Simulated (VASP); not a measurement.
# Zn (P6_3/mmc) in VASP: notebook

The runs below take Zn through relaxation of cell and atoms, with PBE.

All numbers are computed with VASP 6.6.1; they aren't measurements. Logs are shortened: lines on timing, memory, paths and dates and some standing lists are left out, and cuts for length are marked.

## Step 1: The cell of the first run

It takes space group P6_3/mmc (No. 194, hexagonal). The conventional cell has a = 2.103 Å, b = 2.103 Å, c = 3.407 Å, α = 90.00°, β = 90.00°, γ = 120.00°. Zn (site symmetry -6m2) has 12 Zn at 2.09 to 2.10 Å within 2.8 Å.

## Step 2: Relaxation of cell and atoms, PBE, target pressure 490 GPa, at which the enthalpy is minimised

The input, INCAR:

```
SYSTEM = Zn
  PREC = Accurate
  ENCUT = 600
  EDIFF = 1E-6
  ISMEAR = -1
  SIGMA = 0.05
  LREAL = .False.
  LASPH = .True.
  NELM = 80
  ALGO = Normal
  ISIF = 3
  LWAVE = .False.
  LCHARG = .False.
  GGA = PE
  IBRION = 2
  NSW = 60
  EDIFFG = -0.005
  PSTRESS = 4900.0
```

The input, KPOINTS:

```
Automatic mesh
0
Gamma
  21 21 11
  0 0 0
```

The input, POSCAR:

```
Zn
1.0
    2.1029546449      0.0000000000      0.0000000000
   -1.0514773224      1.8212121454      0.0000000000
    0.0000000000      0.0000000000      3.4067865247
Zn
2
Direct
    0.3333333333      0.6666666667      0.2500000000
    0.6666666667      0.3333333333      0.7500000000
```

Potentials or basis: VASP PAW PBE potentials, release 64 (Zn).

Run with:

```sh
$ cat potpaw_PBE.64/Zn/POTCAR > POTCAR
$ mpirun -np 1 vasp_std > vasp.out
```

OUTCAR:

```text
SYSTEM = Zn
   PREC = Accurate
   ENCUT = 600
   EDIFF = 1E-6
   ISMEAR = -1
   LREAL = .False.
   LASPH = .True.
   NELM = 80
   ISIF = 3
   GGA = PE
   IBRION = 2
   NSW = 60
   EDIFFG = -0.005
   PSTRESS = 4900.0

 ion  position               nearest neighbor table
   1  0.333  0.667  0.250-   2 2.09   2 2.09   2 2.09   2 2.09   2 2.09   2 2.09   2 2.97   2 2.97
                             2 2.97   2 2.97   2 2.97   2 2.97
   2  0.667  0.333  0.750-   1 2.09   1 2.09   1 2.09   1 2.09   1 2.09   1 2.09   1 2.97   1 2.97
                             1 2.97   1 2.97   1 2.97   1 2.97

  LATTYP: Found a hexagonal cell.
 ALAT       =     2.1029546449
 C/A-ratio  =     1.6200000000

  Lattice vectors:

 A1 = (   2.1029546449,   0.0000000000,   0.0000000000)
 A2 = (  -1.0514773224,   1.8212121454,   0.0000000000)
 A3 = (   0.0000000000,   0.0000000000,   3.4067865247)

Analysis of symmetry for initial positions (statically):
=====================================================================
 Subroutine PRICEL returns:
 Original cell was already a primitive cell.

 Routine SETGRP: Setting up the symmetry group for a
 hexagonal supercell.

 Subroutine GETGRP returns: Found 24 space group operations
 (whereof 12 operations were pure point group operations)
 out of a pool of 24 trial point group operations.

The static configuration has the point symmetry D_3d.
 The point group associated with its full space group is D_6h.

Analysis of symmetry for dynamics (positions and initial velocities):
=====================================================================
 Subroutine PRICEL returns:
 Original cell was already a primitive cell.

 Routine SETGRP: Setting up the symmetry group for a
 hexagonal supercell.

 Subroutine GETGRP returns: Found 24 space group operations
 (whereof 12 operations were pure point group operations)
 out of a pool of 24 trial point group operations.

The dynamic configuration has the point symmetry D_3d.
 The point group associated with its full space group is D_6h.

 Subroutine INISYM returns: Found 24 space group operations
 (whereof 12 operations are pure point group operations),
 and found     1 'primitive' translations

----------------------------------------------------------------------------------------

                                     Primitive cell

  volume of cell :      13.0477

  direct lattice vectors                    reciprocal lattice vectors
     2.102954645  0.000000000  0.000000000     0.475521430  0.274542426  0.000000000
    -1.051477322  1.821212145  0.000000000     0.000000000  0.549084851  0.000000000
     0.000000000  0.000000000  3.406786525     0.000000000  0.000000000  0.293531747

  length of vectors
     2.102954645  2.102954645  3.406786525     0.549084851  0.549084851  0.293531747

  position of ions in fractional coordinates (direct lattice)
     0.333333333  0.666666667  0.250000000
     0.666666667  0.333333333  0.750000000

  ion indices of the primitive-cell ions
   primitive index   ion index
                 1           1
                 2           2

----------------------------------------------------------------------------------------

 KPOINTS: Automatic mesh

Automatic generation of k-mesh.
 Grid dimensions read from file:
 generate k-points for:   21   21   11

 Generating k-lattice:

  Cartesian coordinates                     Fractional coordinates (reciprocal lattice)
     0.022643878  0.013073449  0.000000000     0.047619048 -0.000000000  0.000000000
     0.000000000  0.026146898  0.000000000     0.000000000  0.047619048  0.000000000
     0.000000000  0.000000000  0.026684704     0.000000000  0.000000000  0.090909091

  Length of vectors
     0.026146898  0.026146898  0.026684704

  Shift w.r.t. Gamma in fractional coordinates (k-lattice)
     0.000000000  0.000000000  0.000000000

 Subroutine IBZKPT returns following result:
 ===========================================

 Found    288 irreducible k-points:

 Following reciprocal coordinates:
            Coordinates               Weight
  0.000000  0.000000  0.000000      1.000000
  0.047619 -0.000000  0.000000      6.000000
  0.095238 -0.000000  0.000000      6.000000
  0.142857 -0.000000  0.000000      6.000000
  0.190476 -0.000000  0.000000      6.000000
  0.238095 -0.000000  0.000000      6.000000
[... 16 lines left out ...]
  0.142857  0.095238  0.000000     12.000000
  0.190476  0.095238  0.000000     12.000000
 [... further k-points ...]
   k-points           NKPTS =    288   k-points in BZ     NKDIM =    288   number of bands    NBANDS=     16
   number of dos      NEDOS =    301   number of ions     NIONS =      2
   total plane-waves  NPLWV =   9072
   dimension x,y,z NGX =    18 NGY =   18 NGZ =   28
   dimension x,y,z NGXF=    36 NGYF=   36 NGZF=   56
   ions per type =               2
   NGX,Y,Z   is equivalent  to a cutoff of  14.23, 14.23, 13.66 a.u.
   NGXF,Y,Z  is equivalent  to a cutoff of  28.46, 28.46, 27.33 a.u.
 SYSTEM =  Zn
   PREC   = accura    normal or accurate (medium, high low for compatibility)
   ISTART =      0    job   : 0-new  1-cont  2-samecut
   ICHARG =      2    charge: 1-file 2-atom 10-const
   ISPIN  =      1    spin polarized calculation?
   LNONCOLLINEAR =      F non collinear calculations
   LSORBIT =      F    spin-orbit coupling
   LASPH  =      T    aspherical Exc in radial PAW
   ENCUT  =  600.0 eV  44.10 Ry    6.64 a.u.   4.20  4.20  6.80*2*pi/ulx,y,z
   NELM   =     80;   NELMIN=  2; NELMDL= -5     # of ELM steps
   EDIFF  = 0.1E-05   stopping-criterion for ELM
   LREAL  =      F    real-space projection
   EDIFFG = -.5E-02   stopping-criterion for IOM
   NSW    =     60    number of steps for IOM
   IBRION =      2    ionic relax: 0-MD 1-quasi-New 2-CG
   NFREE  =      1    steps in history (QN), initial steepest desc. (CG)
   ISIF   =      3    stress and relaxation
   ISYM   =      2    0-nonsym 1-usesym 2-fastsym
   POTIM  = 0.5000    time-step for ionic-motion
   TEBEG  =    0.0;   TEEND  =   0.0 temperature during run
   PSTRESS= 4900.0 pullay stress
   NELECT =      24.0000    total number of electrons
   NUPDOWN=      -1.0000    fix difference up-down
   EMIN   =  10.00;   EMAX   =-10.00  energy-range for DOS
   EFERMI =   0.00;   METHOD = LEGACY
   ISMEAR =    -1;   SIGMA  =   0.05  broadening in eV -4-tet -1-fermi 0-gaus
   EFERMI_NEDOS =   21; number of points for ismear=-14 and -15
   IALGO  =     38    algorithm
   IMIX   =      4    mixing-type and parameters
     AMIX     =   0.40;   BMIX     =  1.00
     AMIX_MAG =   1.60;   BMIX_MAG =  1.00
  volume/ion in A,a.u.               =       6.52        44.03
  Fermi-wavevector in a.u.,A,eV,Ry     =   2.005858  3.790521 54.742567  4.023465
  Thomas-Fermi vector in A             =   3.019979
   LORBIT       =      0    0 simple, 1 ext, 2 COOP (PROOUT), +10 PAW based schemes
   GGA     = PE    functional components
   LHFCALC =     F    Hartree Fock is set to
   AEXX    =    0.0000 exact exchange contribution
   IVDW    =     0    specifies the selected vdW correction
   LEPSILON=     F    determine dielectric tensor
   LRPA    =     F    only Hartree local field effects (RPA)
 conjugate gradient relaxation of ions
 non-spin polarized calculation
  energy-cutoff  :      600.00
  volume of cell :       13.05
 maximum number of plane-waves:       452
 NGX is ok and might be reduce to    18

--------------------------------------- Ionic step        1  -------------------------------------------

 number of electron      23.9999977 magnetization

 Free energy of the ion-electron system (eV)
  ---------------------------------------------------
  ext. energy  EPLUGINS =         0.00000000
  ---------------------------------------------------
  free energy    TOTEN  =         9.57907966 eV

  energy without entropy =        9.58121554  energy(sigma->0) =        9.58014760

------------------------ aborting loop because EDIFF is reached ----------------------------------------

  FORCE on cell =-STRESS in cart. coord.  units (eV):
  Direction    XX          YY          ZZ          XY          YZ          ZX
  --------------------------------------------------------------------------------------
  -------------------------------------------------------------------------------------
  Total       41.5344566     41.5344566     41.0171597      0.0000000      0.0000000      0.0000000
  in kB     5100.1594138   5100.1594133   5036.6387353      0.0000001      0.0000000      0.0000000
  external PRESSURE =     178.9858541 kB  Pullay stress =    4900.0000000 kB
[... 93 lines left out ...]
  FREE ENERGIE OF THE ION-ELECTRON SYSTEM (eV)
  ---------------------------------------------------
  free  energy   TOTEN  =         9.1529967456 eV

  energy  without entropy=        9.1551213387  energy(sigma->0) =        9.15405904

  enthalpy is  TOTEN    =        49.4761583464 eV   P V=       40.3231616008

[... ionic steps 4 to 7 ...]

--------------------------------------- Ionic step        8  -------------------------------------------

 number of electron      23.9999979 magnetization

------------------------ aborting loop because EDIFF is reached ----------------------------------------

  FORCE on cell =-STRESS in cart. coord.  units (eV):
  Direction    XX          YY          ZZ          XY          YZ          ZX
  --------------------------------------------------------------------------------------
  -------------------------------------------------------------------------------------
  Total       40.3039905     40.3039905     40.2955349      0.0000000      0.0000000      0.0000000
  in kB     4902.2860524   4902.2860512   4901.2575696      0.0000003      0.0000000      0.0000000
  external PRESSURE =       1.9432244 kB  Pullay stress =    4900.0000000 kB
[... 61 lines left out ...]
  enthalpy is  TOTEN    =        49.4753534248 eV   P V=       40.3214736119

--------------------------------------- Ionic step       10  -------------------------------------------

 number of electron      23.9999979 magnetization

 Free energy of the ion-electron system (eV)
  ---------------------------------------------------
  ext. energy  EPLUGINS =         0.00000000
  ---------------------------------------------------
  free energy    TOTEN  =         9.18579046 eV

  energy without entropy =        9.18760961  energy(sigma->0) =        9.18670003

 E-fermi :  14.1895     XC(G=0): -16.7719

 val. band max:       14.1879625909   @ k =   0.2857   0.2857   0.0000
 cond. band min:      14.1901755115   @ k =   0.0000   0.0000   0.0000
 fundamental gap:      0.0022129206
 Fermi energy:        14.1895042045

 k-point     1 :       0.0000    0.0000    0.0000
  band No.  band energies     occupation
      1      -7.2147      2.00000
      2      -2.7934      2.00000
      3       0.5616      2.00000
      4       0.5686      2.00000
      5       0.5686      2.00000
      6       1.0182      2.00000
[... 8 lines left out ...]
     15      39.9168      0.00000
     16      39.9168      0.00000
[... 420 lines left out ...]
  band No.  band energies     occupation
      1      -4.4309      2.00000
      2      -1.6852      2.00000
      3      -0.5892      2.00000
      4      -0.5499      2.00000
      5       0.6615      2.00000
      6       0.6717      2.00000
[... 8 lines left out ...]
     15      27.1098      0.00000
     16      33.7469      0.00000

 [... further k-points ...]

------------------------ aborting loop because EDIFF is reached ----------------------------------------

  FORCE on cell =-STRESS in cart. coord.  units (eV):
  Direction    XX          YY          ZZ          XY          YZ          ZX
  --------------------------------------------------------------------------------------
  -------------------------------------------------------------------------------------
  Total       40.2943575     40.2943575     40.2833744      0.0000000     -0.0000000      0.0000000
  in kB     4900.5892921   4900.5892906   4899.2535392      0.0000004     -0.0000000      0.0000000
  external PRESSURE =       0.1440406 kB  Pullay stress =    4900.0000000 kB
[... 17 lines left out ...]
  FREE ENERGIE OF THE ION-ELECTRON SYSTEM (eV)
  ---------------------------------------------------
  free  energy   TOTEN  =         9.1857904557 eV

  energy  without entropy=        9.1876096082  energy(sigma->0) =        9.18670003

  enthalpy is  TOTEN    =        49.4753025611 eV   P V=       40.2895121054

 reached required accuracy - stopping structural energy minimisation
```

Wall time 2.3 min (1 thread of Intel Xeon 6975P-C (Granite Rapids), shared host); peak memory 0.18 GiB.

Results:

```
Free energy                                                : 9.1858 eV
Relaxed volume                                             : 6.59 Å³/atom
Relaxed cell                                               : a = 2.115 Å, b = 2.115 Å, c = 3.402 Å, α = 90.00°, β = 90.00°, γ = 120.00°
Space group after relaxing (to 0.1 Å)                      : P6_3/mmc (No. 194)
Energy change on relaxing (the run minimises the enthalpy) : -196.6 meV/atom
Ionic steps                                                : 10
Pressure after relaxing                                    : 490.0 GPa
Band gap on the k mesh                                     : zero (bands 12 and 13 overlap by 3.25 eV)
```

Step by step:
```tsv
step	energy change (eV)	largest force (eV/Å)	pressure (GPa)	volume (Å³)
1	0.0000	0.0000	507.90	13.05
2	-3.7267	0.0000	342.65	14.47
3	-0.4261	0.0000	488.79	13.18
4	-0.4079	0.0000	489.41	13.18
5	-0.3999	0.0000	490.09	13.18
6	-0.3842	0.0000	490.39	13.17
7	-0.3887	0.0000	490.22	13.17
8	-0.3890	0.0000	490.19	13.17
9	-0.4252	0.0000	488.54	13.18
10	-0.3933	0.0000	490.01	13.17
```

Final structure:
```
CELL_PARAMETERS angstrom
2.11454 0.00000 0.00000
-1.05727 1.83124 0.00000
0.00000 0.00000 3.40208
ATOMIC_POSITIONS crystal
Zn 0.33333 0.66667 0.25000
Zn 0.66667 0.33333 0.75000
```

Levels at points of the mesh, in eV from the Fermi level:
```
           k point  band 8  band 9  band 10  band 11  band 12  band 13  band 14  band 15  band 16
(0.00, 0.00, 0.00)  -12.70  -12.70   -11.13   -11.13    -9.31     0.00    21.70    25.73    25.73
```

Caveat: the cell is relaxed towards a set pressure, so the run minimises the enthalpy, not the energy.

(Part 1 of 2 ends here.)
